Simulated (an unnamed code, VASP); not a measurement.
## BaMgSbF: VASP beside the unnamed code

```
Ba Sb Mg F
1.0
     4.56256    0.00000    0.00000
     0.00000    4.56256    0.00000
     0.00000    0.00000    9.76479
Ba Sb Mg F
2 2 2 2
Direct
  0.50000 0.00000 0.14231
  0.00000 0.50000 0.85769
  0.50000 0.00000 0.67800
  0.00000 0.50000 0.32200
  0.50000 0.50000 0.50000
  0.00000 0.00000 0.50000
  0.50000 0.50000 0.00000
  0.00000 0.00000 0.00000
```

Alike in both runs: functional PBE; dispersion D3(BJ); k mesh 6 × 6 × 4; occupations gaussian, width 0.02 eV; no spin polarisation.

The unnamed code relaxed the structure, and its values are those at the end. VASP's run is a single point on that final structure, the one shown.

```csv
,VASP,unnamed code
version,VASP 6.6.1,unnamed code
potentials or method,"VASP PAW PBE potentials, release 64 (Ba_sv, Sb_d_GW, Mg_sv, F)","scalar-relativistic, plane waves, PAW"
plane-wave cutoff (eV),840,420
valence electrons in the cell,84,84
```

|  | VASP | unnamed code | unnamed code less VASP |
| --- | --- | --- | --- |
| gap on the k mesh at the Fermi level (eV) | 1.21 | 1.23 | +0.014 |
| least direct gap on the mesh (eV) | 1.21 | 1.23 | +0.014 |
| pressure (GPa) | 0.5 | 0.0 | -0.46 |
| rms of the force components (eV/Å) | 0.032 | 0.000 | -0.0323 |

Neither program's run includes spin-orbit coupling.

Time and hardware:

- unnamed code: 48 s of wall time on 4 threads of an Arm Neoverse V1, started by `dft run input.yaml --threads 4 --pin off --max-ram 10240MiB --backend cpu --events-out ev --progress --plain --runs-dir out`.

Each time is that of a single run on a shared host, so it is rough. The unnamed code's time covers its whole relaxation, of 8 steps. The unnamed code was a development build. These times show the scale of the cost.
